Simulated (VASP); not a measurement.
Crystal: SiC.

```
Si C
1.0
     0.00000    2.17805    2.17805
     2.17805    0.00000    2.17805
     2.17805    2.17805    0.00000
Si C
1 1
Direct
  0.00000 0.00000 0.00000
  0.25000 0.25000 0.25000
```

Base run:

```yaml
Program: VASP 6.6.1
Functional: HSE06
Potentials_or_basis: VASP PAW PBE potentials, release 64 (Si, C)
Cutoff: 520 eV
k_mesh: 6 × 6 × 6
Occupations: gaussian, width 0.01 eV
Spin: no spin polarisation
```

Its results: band gap on the k mesh 2.23 eV (least direct gap 5.73 eV); pressure -1.5 GPa.

Task: After a change of settings the same cell gave: band gap on the k mesh 2.98 eV (least direct gap 6.50 eV); pressure -1.7 GPa. Which change was it?
A. functional from HSE06 to r2SCAN; further incar settings from ALGO = Normal; EDIFF = 1e-06; NBANDS = 11 to ALGO = Normal; EDIFF = 1e-07; NBANDS = 11
B. functional from HSE06 to PBE0
C. functional from HSE06 to PBE; k mesh from 6 × 6 × 6 to 10 × 10 × 10

Result: B.

Caveats: the PAW data sets were made with another functional, which shifts forces and pressure a little.

Wall-clock times with 2 atoms in the input: PBE single point, 13 s; r2SCAN single point, 29 s; PBE0 single point, 8.4 min; HSE06 single point, 9.6 min. They ran on one MPI rank of Intel Xeon Platinum 8375C (Ice Lake). Each time covers all that its run computed. The hosts were shared, so the times are rough.
